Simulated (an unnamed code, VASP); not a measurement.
One calculation of AlGa3N4, two programs

```
Al Ga N
1.0
     5.13892    0.00000    0.00002
     0.00000    3.16341    0.00000
    -0.00369    0.00000    5.47699
Al Ga N
1 3 4
Direct
  0.00058 0.50000 0.66730
  0.49917 0.50000 0.33506
  0.49925 0.00000 0.83146
  0.99986 0.00000 0.16619
  0.11941 0.50000 0.34060
  0.11733 0.00000 0.82593
  0.62024 0.00000 0.16619
  0.63175 0.50000 0.66727
```

Alike in both runs: task single point; functional r2SCAN; k mesh 6 × 8 × 4; occupations gaussian, width 0.05 eV; no spin polarisation.

|  | VASP | unnamed code |
| --- | --- | --- |
| version | VASP 6.6.1 | unnamed code |
| potentials or method | VASP PAW PBE potentials, release 64 (Al, Ga_d, N) | scalar-relativistic, plane waves, PAW |
| plane-wave cutoff (eV) | 520 | 500 |
| valence electrons in the cell | 62 | 62 |

|  | VASP | unnamed code | unnamed code less VASP |
| --- | --- | --- | --- |
| gap on the k mesh at the Fermi level (eV) | 2.88 | 2.89 | +0.002 |
| least direct gap on the mesh (eV) | 2.88 | 2.89 | +0.002 |
| pressure (GPa) | 0.7 | 0.0 | -0.74 |
| traceless stress, the component that is largest in VASP (GPa) | -0.07 | 0.00 | +0.073 |
| rms of the force components (eV/Å) | 0.030 | 0.001 | -0.0290 |

VASP's potentials were made for PBE, not for r2SCAN. Atom by atom the forces differ by 0.030 eV/Å (rms over components).

How long it took:

|  | VASP | unnamed code |
| --- | --- | --- |
| wall time | not given | 6.6 s |
| run on | 1 core | 2 threads |
| processor | Intel Xeon 6975P-C (Granite Rapids) | AMD EPYC 9R45 (Zen 5) |
| launch command | `mpirun -np 1 vasp_std > vasp.out` | `dft run input.yaml --threads 2 --pin off --max-ram 5120MiB --backend cpu --events-out ev --progress --plain --runs-dir out` |

Each time is that of a single run on a host shared with other jobs, which can slow it. A run may also have computed things that aren't shown. The unnamed code was a development build. These times show the scale of the cost.
